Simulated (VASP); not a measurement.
# SnO2 in VASP: further runs

SnO2 is run at these levels: PBE, HSE06; tasks: single point.

Program: VASP 6.6.1. These are calculated values, not measurements. Logs are shortened: lines on timing, memory, paths and dates and some standing lists are left out, and cuts for length are marked.

## Step 1: The cell of the first run

The cell holds a slab with vacuum, 3 atoms: a = 3.062 Å, b = 3.074 Å, c = 28.886 Å, α = 90.00°, β = 90.00°, γ = 119.88°.

## Step 2: Single point, PBE (uniaxial y strain +0.5%)

Input file INCAR:

```
  PREC = Accurate
  ENCUT = 520
  EDIFF = 1E-6
  ISMEAR = -1
  SIGMA = 0.02
  LREAL = False
  LASPH = True
  NELM = 80
  ALGO = Normal
  ISIF = 2
  LWAVE = False
  LCHARG = False
  LDIPOL = True
  IDIPOL = 3
  DIPOL = 0.5 0.5 0.312
  GGA = PE
  NBANDS = 20
```

Input file KPOINTS:

```
Automatic mesh
0
Gamma
  12 12 1
```

Input file POSCAR:

```
SnO2
1.0
    3.0620985980      0.0000000000      0.0000000000
   -1.5310492990      2.6651144507      0.0000000000
    0.0000000000      0.0000000000     28.8864204808
Sn O
1 2
Direct
    0.3335889748      0.6671779496      0.3115650832
    0.6665388459      0.3330776919      0.3533444184
    0.6665388459      0.3330776919      0.2697857480
```

Potentials or basis: VASP PAW PBE potentials, release 64 (Sn_d, O).

Command:

```bash
$ cat potpaw_PBE.64/Sn_d/POTCAR potpaw_PBE.64/O/POTCAR > POTCAR
$ mpirun -np 1 vasp_std > vasp.out
```

OUTCAR:

```text
PREC = Accurate
   ENCUT = 520
   EDIFF = 1E-6
   ISMEAR = -1
   LREAL = False
   LASPH = True
   NELM = 80
   ISIF = 2
   GGA = PE

 ion  position               nearest neighbor table
   1  0.334  0.667  0.312-   2 2.14   3 2.14   2 2.14   3 2.14   2 2.15   3 2.15
   2  0.667  0.333  0.353-   1 2.14   1 2.14   1 2.15
   3  0.667  0.333  0.270-   1 2.14   1 2.14   1 2.15

  LATTYP: Found a base centered orthorhombic cell.
 ALAT       =     3.0620985980
 B/A-ratio  =     1.7407110616
 C/A-ratio  =     9.4335370192

  Lattice vectors:

 A1 = (   1.5310492990,  -2.6651144507,   0.0000000000)
 A2 = (   1.5310492990,   2.6651144507,   0.0000000000)
 A3 = (   0.0000000000,   0.0000000000,  28.8864204808)

Analysis of symmetry for initial positions (statically):
=====================================================================
 Subroutine PRICEL returns:
 Original cell was already a primitive cell.

 Routine SETGRP: Setting up the symmetry group for a
 base centered orthorhombic supercell.

 Subroutine GETGRP returns: Found  4 space group operations
 (whereof  2 operations were pure point group operations)
 out of a pool of  8 trial point group operations.

The static configuration has the point symmetry C_1h.
 The point group associated with its full space group is C_2v.

Analysis of symmetry for dynamics (positions and initial velocities):
=====================================================================
 Subroutine PRICEL returns:
 Original cell was already a primitive cell.

 Routine SETGRP: Setting up the symmetry group for a
 base centered orthorhombic supercell.

 Subroutine GETGRP returns: Found  4 space group operations
 (whereof  2 operations were pure point group operations)
 out of a pool of  8 trial point group operations.

The dynamic configuration has the point symmetry C_1h.
 The point group associated with its full space group is C_2v.

 Subroutine INISYM returns: Found  4 space group operations
 (whereof  2 operations are pure point group operations),
 and found     1 'primitive' translations

----------------------------------------------------------------------------------------

                                     Primitive cell

  volume of cell :     235.7375

  direct lattice vectors                    reciprocal lattice vectors
     3.062098598  0.000000000  0.000000000     0.326573416  0.187609204  0.000000000
    -1.531049299  2.665114451  0.000000000     0.000000000  0.375218408  0.000000000
     0.000000000  0.000000000 28.886420481     0.000000000  0.000000000  0.034618343

  length of vectors
     3.062098598  3.073588618 28.886420481     0.376626353  0.375218408  0.034618343

  position of ions in fractional coordinates (direct lattice)
     0.333588975  0.667177950  0.311565083
     0.666538846  0.333077692  0.353344418
     0.666538846  0.333077692  0.269785748

  ion indices of the primitive-cell ions
   primitive index   ion index
                 1           1
                 2           2
                 3           3

----------------------------------------------------------------------------------------

 KPOINTS: Automatic mesh

Automatic generation of k-mesh.
 Grid dimensions read from file:
 generate k-points for:   12   12    1

 Generating k-lattice:

  Cartesian coordinates                     Fractional coordinates (reciprocal lattice)
     0.027214451  0.015634100  0.000000000     0.083333333 -0.000000000  0.000000000
     0.000000000  0.031268201  0.000000000     0.000000000  0.083333333  0.000000000
     0.000000000  0.000000000  0.034618343     0.000000000  0.000000000  1.000000000

  Length of vectors
     0.031385529  0.031268201  0.034618343

  Shift w.r.t. Gamma in fractional coordinates (k-lattice)
     0.000000000  0.000000000  0.000000000

 Subroutine IBZKPT returns following result:
 ===========================================

 Found     43 irreducible k-points:

 Following reciprocal coordinates:
            Coordinates               Weight
  0.000000  0.000000  0.000000      1.000000
  0.083333  0.000000  0.000000      4.000000
  0.166667 -0.000000  0.000000      4.000000
  0.250000  0.000000  0.000000      4.000000
  0.333333  0.000000  0.000000      4.000000
  0.416667  0.000000  0.000000      4.000000
[... 16 lines left out ...]
  0.333333  0.166667  0.000000      4.000000
  0.416667  0.166667  0.000000      4.000000
 [... further k-points ...]
   k-points           NKPTS =     43   k-points in BZ     NKDIM =     43   number of bands    NBANDS=     20
   number of dos      NEDOS =    301   number of ions     NIONS =      3
   total plane-waves  NPLWV = 124416
   dimension x,y,z NGX =    24 NGY =   24 NGZ =  216
   dimension x,y,z NGXF=    48 NGYF=   48 NGZF=  432
   ions per type =               1   2
   NGX,Y,Z   is equivalent  to a cutoff of  13.03, 12.98, 12.43 a.u.
   NGXF,Y,Z  is equivalent  to a cutoff of  26.06, 25.96, 24.86 a.u.
 SYSTEM =  unknown system
   PREC   = accura    normal or accurate (medium, high low for compatibility)
   ISTART =      0    job   : 0-new  1-cont  2-samecut
   ICHARG =      2    charge: 1-file 2-atom 10-const
   ISPIN  =      1    spin polarized calculation?
   LNONCOLLINEAR =      F non collinear calculations
   LSORBIT =      F    spin-orbit coupling
   LASPH  =      T    aspherical Exc in radial PAW
   ENCUT  =  520.0 eV  38.22 Ry    6.18 a.u.   5.69  5.71 53.71*2*pi/ulx,y,z
   NELM   =     80;   NELMIN=  2; NELMDL= -5     # of ELM steps
   EDIFF  = 0.1E-05   stopping-criterion for ELM
   LREAL  =      F    real-space projection
   EDIFFG = 0.1E-04   stopping-criterion for IOM
   NSW    =      0    number of steps for IOM
   IBRION =     -1    ionic relax: 0-MD 1-quasi-New 2-CG
   NFREE  =      0    steps in history (QN), initial steepest desc. (CG)
   ISIF   =      2    stress and relaxation
   ISYM   =      2    0-nonsym 1-usesym 2-fastsym
   POTIM  = 0.5000    time-step for ionic-motion
   TEBEG  =    0.0;   TEEND  =   0.0 temperature during run
   PSTRESS=    0.0 pullay stress
   NELECT =      26.0000    total number of electrons
   NUPDOWN=      -1.0000    fix difference up-down
   EMIN   =  10.00;   EMAX   =-10.00  energy-range for DOS
   EFERMI =   0.00;   METHOD = LEGACY
   ISMEAR =    -1;   SIGMA  =   0.02  broadening in eV -4-tet -1-fermi 0-gaus
   EFERMI_NEDOS =   21; number of points for ismear=-14 and -15
   IALGO  =     38    algorithm
   IMIX   =      4    mixing-type and parameters
     AMIX     =   0.40;   BMIX     =  1.00
     AMIX_MAG =   1.60;   BMIX_MAG =  1.00
  volume/ion in A,a.u.               =      78.58       530.28
  Fermi-wavevector in a.u.,A,eV,Ry     =   0.785096  1.483617  8.386311  0.616376
  Thomas-Fermi vector in A             =   1.889363
   LORBIT       =      0    0 simple, 1 ext, 2 COOP (PROOUT), +10 PAW based schemes
   GGA     = PE    functional components
   LHFCALC =     F    Hartree Fock is set to
   AEXX    =    0.0000 exact exchange contribution
   IVDW    =     0    specifies the selected vdW correction
   LEPSILON=     F    determine dielectric tensor
   LRPA    =     F    only Hartree local field effects (RPA)
 non-spin polarized calculation
  energy-cutoff  :      520.00
  volume of cell :      235.74
 maximum number of plane-waves:      6380
   NGX = 11   NGY = 11   NGZ =107

 dipolmoment           0.000000      0.000000      0.000002 electrons x Angstroem

 number of electron      26.0000001 magnetization

 dipolmoment           0.000000      0.000000     -0.000002 electrons x Angstroem

 Free energy of the ion-electron system (eV)
  ---------------------------------------------------
  ext. energy  EPLUGINS =         0.00000000
  ---------------------------------------------------
  free energy    TOTEN  =       -16.69157509 eV

  energy without entropy =      -16.69157508  energy(sigma->0) =      -16.69157509

 E-fermi :  -5.8471     XC(G=0):  -2.1331

 val. band max:       -6.1702709991   @ k =   0.3333   0.3333   0.0000
 cond. band min:      -5.5670416120   @ k =   0.0000   0.0000   0.0000
 fundamental gap:      0.6032293871
 Fermi energy:        -5.8471466422

 k-point     1 :       0.0000    0.0000    0.0000
  band No.  band energies     occupation
      1     -26.9863      2.00000
      2     -26.9761      2.00000
      3     -26.9390      2.00000
      4     -26.6372      2.00000
      5     -26.6363      2.00000
      6     -24.9502      2.00000
[... 12 lines left out ...]
     19       2.7195      0.00000
     20       3.0913      0.00000

 k-point     2 :       0.0833    0.0000    0.0000
  band No.  band energies     occupation
      1     -27.0390      2.00000
      2     -26.9594      2.00000
      3     -26.8866      2.00000
      4     -26.6895      2.00000
      5     -26.6411      2.00000
      6     -24.8571      2.00000
[... 12 lines left out ...]
     19       2.8661      0.00000
     20       3.2290      0.00000

 k-point     3 :       0.1667   -0.0000    0.0000
  band No.  band energies     occupation
      1     -27.1363      2.00000
      2     -26.8929      2.00000
      3     -26.8215      2.00000
      4     -26.8080      2.00000
      5     -26.6537      2.00000
      6     -24.5937      2.00000
[... 12 lines left out ...]
     19       2.8477      0.00000
     20       3.3045      0.00000

 k-point     4 :       0.2500    0.0000    0.0000
  band No.  band energies     occupation
      1     -27.2450      2.00000
      2     -26.9809      2.00000
      3     -26.8004      2.00000
      4     -26.7217      2.00000
      5     -26.6709      2.00000
      6     -24.2058      2.00000
[... 12 lines left out ...]
     19       3.5727      0.00000
     20       4.0257      0.00000

 k-point     5 :       0.3333    0.0000    0.0000
  band No.  band energies     occupation
      1     -27.3426      2.00000
      2     -27.1221      2.00000
      3     -26.7061      2.00000
      4     -26.6881      2.00000
      5     -26.6447      2.00000
      6     -23.7743      2.00000
[... 12 lines left out ...]
     19       4.6014      0.00000
     20       5.0146      0.00000

 k-point     6 :       0.4167    0.0000    0.0000
  band No.  band energies     occupation
      1     -27.4096      2.00000
      2     -27.2166      2.00000
      3     -26.7006      2.00000
      4     -26.6359      2.00000
      5     -26.5923      2.00000
      6     -23.4216      2.00000
[... 12 lines left out ...]
     19       5.4144      0.00000
     20       5.9257      0.00000

 k-point     7 :       0.5000    0.0000    0.0000
  band No.  band energies     occupation
      1     -27.4334      2.00000
      2     -27.2496      2.00000
      3     -26.7052      2.00000
      4     -26.6100      2.00000
      5     -26.5738      2.00000
      6     -23.2827      2.00000
[... 12 lines left out ...]
     19       6.1613      0.00000
     20       7.0798      0.00000
[... 277 lines left out ...]
 k-point    20 :       0.0833    0.1667    0.0000
  band No.  band energies     occupation
      1     -27.1942      2.00000
      2     -26.9194      2.00000
      3     -26.8683      2.00000
      4     -26.7331      2.00000
      5     -26.6693      2.00000
      6     -24.3564      2.00000
[... 12 lines left out ...]
     19       3.2645      0.00000
     20       3.7337      0.00000

 k-point    21 :       0.1667    0.1667    0.0000
  band No.  band energies     occupation
      1     -27.2460      2.00000
      2     -27.0369      2.00000
      3     -26.8453      2.00000
      4     -26.6964      2.00000
      5     -26.6492      2.00000
      6     -23.9959      2.00000
[... 12 lines left out ...]
     19       3.9775      0.00000
     20       4.4492      0.00000

 k-point    22 :       0.2500    0.1667    0.0000
  band No.  band energies     occupation
      1     -27.2977      2.00000
      2     -27.1412      2.00000
      3     -26.7943      2.00000
      4     -26.7260      2.00000
      5     -26.5945      2.00000
      6     -23.5954      2.00000
[... 12 lines left out ...]
     19       4.9356      0.00000
     20       5.1339      0.00000

 k-point    23 :       0.3333    0.1667    0.0000
  band No.  band energies     occupation
      1     -27.3379      2.00000
      2     -27.2114      2.00000
      3     -26.7482      2.00000
      4     -26.7340      2.00000
      5     -26.5747      2.00000
      6     -23.2707      2.00000
[... 12 lines left out ...]
     19       5.8189      0.00000
     20       6.3617      0.00000

 k-point    24 :       0.4167    0.1667    0.0000
  band No.  band energies     occupation
      1     -27.3536      2.00000
      2     -27.2365      2.00000
      3     -26.7560      2.00000
      4     -26.7039      2.00000
      5     -26.5740      2.00000
      6     -23.1425      2.00000
[... 12 lines left out ...]
     19       6.3977      0.00000
     20       7.5426      0.00000

 [... further k-points ...]

------------------------ aborting loop because EDIFF is reached ----------------------------------------

 vacuum level on the upper side and lower side of the slab       (xc-potential included)        -0.142        -0.142

  FORCE on cell =-STRESS in cart. coord.  units (eV):
  Direction    XX          YY          ZZ          XY          YZ          ZX
  --------------------------------------------------------------------------------------
  -------------------------------------------------------------------------------------
  Total        1.6726182      1.3923291      1.6627400      0.0000000      0.0000000      0.0000000
  in kB       11.3678581      9.4628881     11.3007211      0.0000000      0.0000000      0.0000000
  external PRESSURE =      10.7104891 kB  Pullay stress =       0.0000000 kB

 VOLUME and BASIS-vectors are now :
 -----------------------------------------------------------------------------
  energy-cutoff  :      520.00
  volume of cell :      235.74
      direct lattice vectors                 reciprocal lattice vectors
     3.062098598  0.000000000  0.000000000     0.326573416  0.187609204  0.000000000
    -1.531049299  2.665114451  0.000000000     0.000000000  0.375218408  0.000000000
     0.000000000  0.000000000 28.886420481     0.000000000  0.000000000  0.034618343

 POSITION                                       TOTAL-FORCE (eV/Angst)
 -----------------------------------------------------------------------------------
      0.00000      1.77811      9.00000        -0.000000      0.006228     -0.000000
      1.53105      0.88769     10.20686         0.000000     -0.003114      0.712276
      1.53105      0.88769      7.79314         0.000000     -0.003114     -0.712276
 -----------------------------------------------------------------------------------
    total drift:                               -0.000000      0.000070     -0.000034

  FREE ENERGIE OF THE ION-ELECTRON SYSTEM (eV)
  ---------------------------------------------------
  free  energy   TOTEN  =       -16.6915750903 eV

  energy  without entropy=      -16.6915750826  energy(sigma->0) =      -16.69157509

 vacuum level on the upper side and lower side of the slab         2.087         2.087
```

Run time: 2.1 min. Hardware: 1 thread of Intel Xeon 6975P-C (Granite Rapids), shared host; peak memory 0.44 GiB.

What came out:

| Property | Result |
| --- | --- |
| Free energy | -16.6916 eV |
| Largest force | 0.712 eV/Å |
| Band gap on the k mesh | 0.60 eV, indirect (least direct gap 1.31 eV) |

Forces on the atoms (eV/Å):
```
Sn   0.000  0.006  0.000
O    0.000 -0.003  0.712
O    0.000 -0.003 -0.712
```

Caveat: the cell differs from its parent crystal (uniaxial y strain +0.5%); spin-orbit coupling is left out, which moves the levels of the heavy elements.

(Part 1 of 2 ends here.)
